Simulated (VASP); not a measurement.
# B5H9 (I4mm) in VASP: electric field gradients with r2SCAN

Aim: the electric field gradients of B5H9 with r2SCAN.

All numbers are computed with VASP 6.6.1; they aren't measurements. Logs are shortened: lines on timing, memory, paths and dates and some standing lists are left out, and cuts for length are marked.

**1. The cell of the first run**

The structure is tetragonal, space group I4mm (No. 107). The conventional cell has a = 7.160 Å, b = 7.160 Å, c = 5.380 Å, α = 90.00°, β = 90.00°, γ = 90.00°. Within 1.6 Å of B (site symmetry 4mm) lie 1 H at 1.19 Å. B (site symmetry m) has 3 H at 1.19 to 1.35 Å within 1.6 Å. H (site symmetry m) has 1 B at 1.19 Å within 1.6 Å. H (site symmetry 4mm) has 1 B at 1.19 Å within 1.6 Å. H (site symmetry m) has 2 B at 1.35 Å within 1.8 Å.

**2. Electric field gradients, r2SCAN**

POSCAR reads:

```
B5H9
1.0
   -3.5800000000      3.5800000000      2.6900000000
    3.5800000000     -3.5800000000      2.6900000000
    3.5800000000      3.5800000000     -2.6900000000
B H
5 9
Direct
    0.7714370795      0.7714370795      0.0000000000
   -0.0190929441      0.1571842336      0.1762771777
    0.8046298782     -0.0190929441      0.8237228223
   -0.0190929441      0.8046298782      0.8237228223
    0.1571842336     -0.0190929441      0.1762771777
    0.9557325052      0.2969249783      0.3411924730
    0.6145400322      0.9557325052      0.6588075270
    0.9557325052      0.6145400322      0.6588075270
    0.2969249783      0.9557325052      0.3411924730
    0.5504673241      0.5504673241      0.0000000000
    0.0150817857      0.2821868903      0.0000000000
    0.0150817857      0.0150817857      0.7328948954
    0.2821868903      0.0150817857      0.0000000000
    0.2821868903      0.2821868903      0.2671051046
```

INCAR.step1 reads:

```
SYSTEM = B5H9
ALGO = Normal
EDIFF = 1E-4
ENCUT = 520
GGA = PE
ISMEAR = -1
LASPH = .True.
LCHARG = .False.
LREAL = .False.
LWAVE = .True.
NBANDS = 25
NELM = 60
PREC = Accurate
SIGMA = 0.05
```

INCAR.step2 reads:

```
SYSTEM = B5H9
ALGO = Normal
EDIFF = 1E-8
ENCUT = 520
ISIF = 2
ISMEAR = -1
ISTART = 1
LASPH = .True.
LCHARG = .False.
LEFG = .True.
LMIXTAU = .True.
LREAL = .False.
LWAVE = .False.
METAGGA = R2SCAN
NBANDS = 25
NELM = 60
PREC = Accurate
SIGMA = 0.05
```

KPOINTS reads:

```
k-points
0
Gamma
  7 7 7
  0 0 0
```

Potentials or basis: VASP PAW PBE potentials, release 64 (B, H).

Launch:

```bash
cat potpaw_PBE.64/B/POTCAR potpaw_PBE.64/H/POTCAR > POTCAR
cp INCAR.step1 INCAR
mpirun -np 1 vasp_std > vasp.out
cp INCAR.step2 INCAR
mpirun -np 1 vasp_std > vasp.out
```

OUTCAR:

```text
SYSTEM = B5H9
   EDIFF = 1E-8
   ENCUT = 520
   ISIF = 2
   ISMEAR = -1
   ISTART = 1
   LASPH = .True.
   LREAL = .False.
   METAGGA = R2SCAN
   NELM = 60
   PREC = Accurate

 ion  position               nearest neighbor table
   1  0.771  0.771  0.000-  10 1.19   3 1.69   4 1.69   5 1.69   2 1.69
   2  0.981  0.157  0.176-   6 1.19  14 1.35  11 1.35   1 1.69   5 1.78   3 1.78
   3  0.805  0.981  0.824-   7 1.19  11 1.35  12 1.35   1 1.69   4 1.78   2 1.78
   4  0.981  0.805  0.824-   8 1.19  13 1.35  12 1.35   1 1.69   5 1.78   3 1.78
   5  0.157  0.981  0.176-   9 1.19  14 1.35  13 1.35   1 1.69   4 1.78   2 1.78
   6  0.956  0.297  0.341-   2 1.19
   7  0.615  0.956  0.659-   3 1.19
   8  0.956  0.615  0.659-   4 1.19
   9  0.297  0.956  0.341-   5 1.19
  10  0.550  0.550  0.000-   1 1.19
  11  0.015  0.282  0.000-   3 1.35   2 1.35
  12  0.015  0.015  0.733-   3 1.35   4 1.35
  13  0.282  0.015  0.000-   4 1.35   5 1.35
  14  0.282  0.282  0.267-   2 1.35   5 1.35

  LATTYP: Found a body centered tetragonal cell.
 ALAT       =     7.1600000000
 C/A-ratio  =     0.7513966480

  Lattice vectors:

 A1 = (  -3.5800000000,   3.5800000000,   2.6900000000)
 A2 = (   3.5800000000,  -3.5800000000,   2.6900000000)
 A3 = (   3.5800000000,   3.5800000000,  -2.6900000000)

Analysis of symmetry for initial positions (statically):
=====================================================================
 Subroutine PRICEL returns:
 Original cell was already a primitive cell.

 Routine SETGRP: Setting up the symmetry group for a
 body centered tetragonal supercell.

 Subroutine GETGRP returns: Found  8 space group operations
 (whereof  8 operations were pure point group operations)
 out of a pool of 16 trial point group operations.

The static configuration has the point symmetry C_4v.

Analysis of symmetry for dynamics (positions and initial velocities):
=====================================================================
 Subroutine PRICEL returns:
 Original cell was already a primitive cell.

 Routine SETGRP: Setting up the symmetry group for a
 body centered tetragonal supercell.

 Subroutine GETGRP returns: Found  8 space group operations
 (whereof  8 operations were pure point group operations)
 out of a pool of 16 trial point group operations.

The dynamic configuration has the point symmetry C_4v.

 Subroutine INISYM returns: Found  8 space group operations
 (whereof  8 operations are pure point group operations),
 and found     1 'primitive' translations

----------------------------------------------------------------------------------------

                                     Primitive cell

  volume of cell :     137.9045

  direct lattice vectors                    reciprocal lattice vectors
    -3.580000000  3.580000000  2.690000000     0.000000000  0.139664804  0.185873606
     3.580000000 -3.580000000  2.690000000     0.139664804  0.000000000  0.185873606
     3.580000000  3.580000000 -2.690000000     0.139664804  0.139664804  0.000000000

  length of vectors
     5.733140501  5.733140501  5.733140501     0.232497860  0.232497860  0.197515861

  position of ions in fractional coordinates (direct lattice)
     0.771437079  0.771437079  0.000000000
     0.980907056  0.157184234  0.176277178
     0.804629878  0.980907056  0.823722822
     0.980907056  0.804629878  0.823722822
     0.157184234  0.980907056  0.176277178
     0.955732505  0.296924978  0.341192473
     0.614540032  0.955732505  0.658807527
     0.955732505  0.614540032  0.658807527
     0.296924978  0.955732505  0.341192473
     0.550467324  0.550467324  0.000000000
     0.015081786  0.282186890  0.000000000
     0.015081786  0.015081786  0.732894895
     0.282186890  0.015081786  0.000000000
     0.282186890  0.282186890  0.267105105

[... 117 lines left out ...]
   LEPSILON=     F    determine dielectric tensor
   LRPA    =     F    only Hartree local field effects (RPA)
 non-spin polarized calculation
  energy-cutoff  :      520.00
  volume of cell :      137.90
 maximum number of plane-waves:      3743
 NGX is ok and might be reduce to    48
   NGX = 21   NGY = 21   NGZ = 21

 number of electron      24.0000000 magnetization

 Free energy of the ion-electron system (eV)
  ---------------------------------------------------
  ext. energy  EPLUGINS =         0.00000000
  ---------------------------------------------------
  free energy    TOTEN  =       -68.54890558 eV

  energy without entropy =      -68.54890558  energy(sigma->0) =      -68.54890558

 E-fermi :  -2.4632     XC(G=0):  -7.4761

 val. band max:       -3.5957398839   @ k =  -0.4286   0.4286   0.4286
 cond. band min:       2.4658228103   @ k =   0.0000   0.0000   0.0000
 fundamental gap:      6.0615626942
 Fermi energy:        -2.4631591795

 k-point     1 :       0.0000    0.0000    0.0000
  band No.  band energies     occupation
      1     -16.1821      2.00000
      2     -11.0498      2.00000
      3     -11.0498      2.00000
      4      -9.2209      2.00000
      5      -7.6433      2.00000
      6      -7.3436      2.00000
[... 637 lines left out ...]
     23       7.5906      0.00000
     24       8.7059      0.00000

 [... further k-points ...]

 [bands above 24 left out]

------------------------ aborting loop because EDIFF is reached ----------------------------------------

  FORCE on cell =-STRESS in cart. coord.  units (eV):
  Direction    XX          YY          ZZ          XY          YZ          ZX
  --------------------------------------------------------------------------------------
  -------------------------------------------------------------------------------------
  Total       -0.3722021     -0.3722021     -0.7714490      0.0000000      0.0000000      0.0000000
  in kB       -4.3242533     -4.3242533     -8.9627122      0.0000000      0.0000000      0.0000000
  external PRESSURE =      -5.8704062 kB  Pullay stress =       0.0000000 kB

 VOLUME and BASIS-vectors are now :
 -----------------------------------------------------------------------------
  energy-cutoff  :      520.00
  volume of cell :      137.90
      direct lattice vectors                 reciprocal lattice vectors
    -3.580000000  3.580000000  2.690000000     0.000000000  0.139664804  0.185873606
     3.580000000 -3.580000000  2.690000000     0.139664804  0.000000000  0.185873606
     3.580000000  3.580000000 -2.690000000     0.139664804  0.139664804  0.000000000

 POSITION                                       TOTAL-FORCE (eV/Angst)
 -----------------------------------------------------------------------------------
      0.00000      0.00000      4.15033        -0.000000     -0.000000      0.002939
     -2.31786      3.58000      2.58728         0.184439      0.000000      0.028722
      3.58000      2.31786      2.58728        -0.000000     -0.184439      0.028722
      2.31786      3.58000      2.58728        -0.184439     -0.000000      0.028722
      3.58000     -2.31786      2.58728         0.000000      0.184439      0.028722
     -1.13706      3.58000      2.45184        -0.143175     -0.000000      0.014909
      3.58000      1.13706      2.45184        -0.000000      0.143175      0.014909
      1.13706      3.58000      2.45184         0.143175     -0.000000      0.014909
      3.58000     -1.13706      2.45184        -0.000000     -0.143175      0.014909
      0.00000      0.00000      2.96151        -0.000000     -0.000000      0.129082
      0.95624     -0.95624      0.79965        -0.031947      0.031947     -0.076636
      2.62376      2.62376     -1.89035         0.031947      0.031947     -0.076636
     -0.95624      0.95624      0.79965         0.031947     -0.031947     -0.076636
      0.95624      0.95624      0.79965        -0.031947     -0.031947     -0.076636
 -----------------------------------------------------------------------------------
    total drift:                                0.000000      0.000000      0.000012

  FREE ENERGIE OF THE ION-ELECTRON SYSTEM (eV)
  ---------------------------------------------------
  free  energy   TOTEN  =       -68.5489055823 eV

  energy  without entropy=      -68.5489055822  energy(sigma->0) =      -68.54890558

 Electric field gradients (V/A^2)
---------------------------------------------------------------------
 ion       V_xx      V_yy      V_zz      V_xy      V_xz      V_yz
---------------------------------------------------------------------
   1       4.098     4.098    -8.195     0.000     0.000     0.000
   2     -21.023    16.351     4.672     0.000    -7.527     0.000
   3      16.351   -21.023     4.672     0.000     0.000     7.527
   4     -21.023    16.351     4.672     0.000     7.527     0.000
   5      16.351   -21.023     4.672     0.000     0.000    -7.527
   6      19.597    -9.442   -10.155    -0.000    -3.569    -0.000
   7      -9.442    19.597   -10.155    -0.001    -0.001     3.568
   8      19.597    -9.442   -10.155    -0.001     3.568    -0.001
   9      -9.442    19.597   -10.155    -0.000    -0.000    -3.569
  10     -10.526   -10.526    21.052    -0.001    -0.001    -0.001
  11      -0.768    -0.768     1.536     5.502     4.270    -4.271
  12      -0.768    -0.768     1.536    -5.503    -4.271    -4.271
  13      -0.768    -0.768     1.536     5.502    -4.271     4.270
  14      -0.767    -0.767     1.535    -5.503     4.270     4.270
---------------------------------------------------------------------

 Electric field gradients after diagonalization (V/A^2)
 (convention: |V_zz| > |V_xx| > |V_yy|)
----------------------------------------------------------------------
 ion       V_xx      V_yy      V_zz     asymmetry (V_yy - V_xx)/ V_zz
----------------------------------------------------------------------
   1       4.098     4.098    -8.195       0.000
   2      16.351     6.714   -23.065       0.418
   3      16.351     6.714   -23.065       0.418
   4      16.351     6.714   -23.065       0.418
   5      16.351     6.714   -23.065       0.418
   6     -10.577    -9.442    20.019       0.057
   7     -10.577    -9.442    20.019       0.057
   8     -10.577    -9.442    20.019       0.057
   9     -10.577    -9.442    20.019       0.057
  10     -10.527   -10.525    21.052       0.000
  11       4.824     4.734    -9.558       0.009
  12       4.824     4.735    -9.559       0.009
  13       4.824     4.734    -9.558       0.009
  14       4.823     4.736    -9.558       0.009
----------------------------------------------------------------------

           NMR quadrupolar parameters

 Cq : quadrupolar parameter    Cq=e*Q*V_zz/h
 eta: asymmetry parameters     (V_yy - V_xx)/ V_zz
 Q  : nuclear electric quadrupole moment in mb (millibarn)
----------------------------------------------------------------------
 ion       Cq(MHz)       eta       Q (mb)
----------------------------------------------------------------------
   1      -0.020       0.000       1.000
   2      -0.056       0.418       1.000
   3      -0.056       0.418       1.000
   4      -0.056       0.418       1.000
   5      -0.056       0.418       1.000
   6       0.048       0.057       1.000
   7       0.048       0.057       1.000
   8       0.048       0.057       1.000
   9       0.048       0.057       1.000
  10       0.051       0.000       1.000
  11      -0.023       0.009       1.000
  12      -0.023       0.009       1.000
  13      -0.023       0.009       1.000
  14      -0.023       0.009       1.000
----------------------------------------------------------------------
```

Run time: 11 min. Hardware: 1 thread of Intel Xeon Platinum 8259CL at 2.50GHz (Skylake/Cascade Lake), shared host; peak memory 0.4 GiB.

Results:

```
Free energy                             : -68.5489 eV
Pressure                                : -0.6 GPa
Largest force                           : 0.187 eV/Å
Band gap on the k mesh                  : 6.06 eV (least direct gap 6.27 eV)
Largest electric field gradient by atom : B -8.2, -23.1 (each value once); H +20.0, +21.1, -9.6 (each value once) V/Å²
```

Forces in eV/Å, atoms in the order of the input:
```
B    0.000  0.000  0.003
B    0.184  0.000  0.029
B    0.000 -0.184  0.029
B   -0.184  0.000  0.029
B    0.000  0.184  0.029
H   -0.143  0.000  0.015
H    0.000  0.143  0.015
H    0.143  0.000  0.015
H    0.000 -0.143  0.015
H    0.000  0.000  0.129
H   -0.032  0.032 -0.077
H    0.032  0.032 -0.077
H    0.032 -0.032 -0.077
H   -0.032 -0.032 -0.077
```

Stress tensor (GPa, compression positive):
```
-0.43  0.00  0.00
 0.00 -0.43  0.00
 0.00  0.00 -0.90
```

Electric field gradients, principal values (V/Å²):
| atom | least | middle | greatest (by size) |
| --- | --- | --- | --- |
| 1 B | 4.098 | 4.098 | -8.195 |
| 2 B | 6.714 | 16.351 | -23.065 |
| 3 B | 6.714 | 16.351 | -23.065 |
| 4 B | 6.714 | 16.351 | -23.065 |
| 5 B | 6.714 | 16.351 | -23.065 |
| 6 H | -9.442 | -10.577 | 20.019 |
| 7 H | -9.442 | -10.577 | 20.019 |
| 8 H | -9.442 | -10.577 | 20.019 |
| 9 H | -9.442 | -10.577 | 20.019 |
| 10 H | -10.525 | -10.527 | 21.052 |
| 11 H | 4.734 | 4.824 | -9.558 |
| 12 H | 4.735 | 4.824 | -9.559 |
| 13 H | 4.734 | 4.824 | -9.558 |
| 14 H | 4.736 | 4.823 | -9.558 |

Caveat: without QUAD_EFG the Cq values of the log hold for a quadrupole moment of 1 mb, not for the nuclei; the PAW data sets were made with another functional, which shifts forces and pressure a little.
